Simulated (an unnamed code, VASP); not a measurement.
**Ga4BAs3 in VASP and in the unnamed code**

```xyz
8
Lattice="5.1917 0.0000 0.0000 0.0000 5.1917 0.0000 0.0000 0.0000 5.1917" Properties=species:S:1:pos:R:3 pbc="T T T"
Ga    2.5959    0.0000    0.0000
Ga    0.0000    2.5959    0.0000
Ga    0.0000    0.0000    2.5959
Ga    0.0000    0.0000    0.0000
B     2.5959    2.5959    2.5959
As    0.0000    2.5959    2.5959
As    2.5959    0.0000    2.5959
As    2.5959    2.5959    0.0000
```

Alike in both runs: functional PBE; k mesh 3 × 3 × 3; occupations gaussian, width 0.2 eV; no spin polarisation.

The unnamed code relaxed the structure, and its values are those at the end. VASP's run is a single point on that final structure, the one shown.

```csv
,VASP,unnamed code
version,VASP 6.6.1,unnamed code
potentials or method,"VASP PAW PBE potentials, release 64 (Ga_d, B, As)","scalar-relativistic, plane waves, PAW"
plane-wave cutoff (eV),500,420
valence electrons in the cell,70,100
```

```csv
,VASP,unnamed code,unnamed code less VASP
gap on the k mesh at the Fermi level (eV),none,none,-
pressure (GPa),0.7,0.6,-0.13
```

A gap of «none» marks a metal or a gap that the smearing closes. VASP's potentials hold 70 valence electrons a cell and the unnamed code's 100, so a difference there can come from the potentials and not from the codes.

The k mesh is coarse, so the values compare programs but aren't converged.

How long it took:

- unnamed code: 8.6 s of wall time on 1 thread of an Intel Xeon 6975P-C (Granite Rapids), started by `dft run input.yaml --threads 1 --pin off --max-ram 2560MiB --backend cpu --events-out ev --progress --plain --runs-dir out`.

Each run was timed once on a shared host, so it is rough. The unnamed code's time covers its whole relaxation, of 4 steps. The unnamed code was a development build. These times show the scale of the cost.
